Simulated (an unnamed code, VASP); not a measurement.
**Two plane-wave programs on Li2MgGeS4**

File POSCAR:

```
Li2MgGeS4
1.0
   -2.7235321967      2.7235321967      5.5556509074
    2.7235321967     -2.7235321967      5.5556509074
    2.7235321967      2.7235321967     -5.5556509074
Li Mg Ge S
2 1 1 4
Direct
    0.7500000000      0.2500000000      0.5000000000
    0.2500000000      0.7500000000      0.5000000000
    0.0000000000      0.0000000000      0.0000000000
    0.5000000000      0.5000000000      0.0000000000
    0.8513716008      0.8513716008      0.4610004513
    0.1486283992      0.6096288506      0.0000000000
    0.6096288506      0.1486283992      0.0000000000
    0.3903711494      0.3903711494      0.5389995487
```

The input INCAR.step1:

```
  PREC = Accurate
  ENCUT = 520
  ISMEAR = 0
  SIGMA = 0.01
  LREAL = False
  LASPH = True
  NELM = 100
  NBANDS = 33
  GGA = PE
  ALGO = Normal
  EDIFF = 1E-4
  LWAVE = True
  LCHARG = False
```

Contents of INCAR.step2:

```
  PREC = Accurate
  ENCUT = 520
  EDIFF = 1E-6
  ISMEAR = 0
  SIGMA = 0.01
  LREAL = False
  LASPH = True
  NELM = 100
  ALGO = Normal
  ISIF = 2
  LWAVE = False
  LCHARG = False
  METAGGA = R2SCAN
  LMIXTAU = True
  NBANDS = 33
  ISTART = 1
```

File KPOINTS:

```
regular mesh
0
Gamma
  6 6 6
```

Input for the unnamed code:

```yaml
crystal:
  lattice:
    - [-2.7235321967, 2.7235321967, 5.5556509074]
    - [2.7235321967, -2.7235321967, 5.5556509074]
    - [2.7235321967, 2.7235321967, -5.5556509074]
  atoms:
    - { symbol: Li, position: [0.75, 0.25, 0.5] }
    - { symbol: Li, position: [0.25, 0.75, 0.5] }
    - { symbol: Mg, position: [0.0, 0.0, 0.0] }
    - { symbol: Ge, position: [0.5, 0.5, 0.0] }
    - { symbol: S, position: [0.8513716008, 0.8513716008, 0.4610004513] }
    - { symbol: S, position: [0.1486283992, 0.6096288506, 0.0] }
    - { symbol: S, position: [0.6096288506, 0.1486283992, 0.0] }
    - { symbol: S, position: [0.3903711494, 0.3903711494, 0.5389995487] }
kpoints:
  mp_grid: { grid: [6, 6, 6] }
  band_path:
    path:
      - [0.0, 0.0, 0.0]
      - [0.0, 0.0, 0.5]
      - [0.25, 0.25, 0.25]
      - [0.0, 0.5, 0.0]
      - [0.5, 0.5, -0.5]
      - [0.3100807214, 0.6899192786, -0.3100807214]
      - [-0.3100807214, 0.3100807214, 0.3100807214]
      - [-0.1201614428, 0.1201614428, 0.5]
      - [0.5, 0.5, -0.1201614428]
    npoints: 1
hamiltonian:
  xc: r2scan
scf:
  occupations: { method: fixed }
  n_extra_bands: 6
output:
  forces: true
  stress: true
  eigenvalues: true
```

Alike in both runs: task single point; functional r2SCAN; k mesh 6 × 6 × 6; no spin polarisation.

```csv
,VASP,unnamed code
version,VASP 6.6.1,unnamed code
potentials or method,"VASP PAW PBE potentials, release 64 (Li_sv, Mg, Ge_d, S)","plane waves, PAW"
plane-wave cutoff (eV),520,500
occupations,"gaussian, width 0.01 eV",fixed
valence electrons in the cell,46,54
```

VASP gave:

```
gap on the k mesh at the Fermi level (eV) : 3.06
rms of the force components (eV/Å)        : 0.008
```

Problem. What did the unnamed code give for the same quantities?

Solution. gap on the k mesh at the Fermi level (eV): 3.05; rms of the force components (eV/Å): 0.001.

VASP's potentials were made for PBE, not for r2SCAN. Atom by atom the forces differ by 0.007 eV/Å (rms over components). VASP's potentials hold 46 valence electrons a cell and the unnamed code's 54, so a difference there can come from the potentials and not from the codes.

Noted on VASP's run: the cutoff is under 1.25 times that of the potentials, so the pressure is a little rough.

Cost of the runs:

|  | unnamed code | VASP |
| --- | --- | --- |
| wall time | 25 s | not given |
| run on | 2 threads | 1 core |
| processor | Arm Neoverse V1 | AMD EPYC 9R45 (Zen 5) |
| launch command | `dft run input.yaml --threads 2 --pin off --max-ram 3686MiB --backend cpu --events-out ev --progress --plain --runs-dir out` | `mpirun -np 1 vasp_std > vasp.out` |

Each run was timed once on a host shared with other jobs, which can slow it. A run may also have computed things that aren't shown. The unnamed code was a development build.
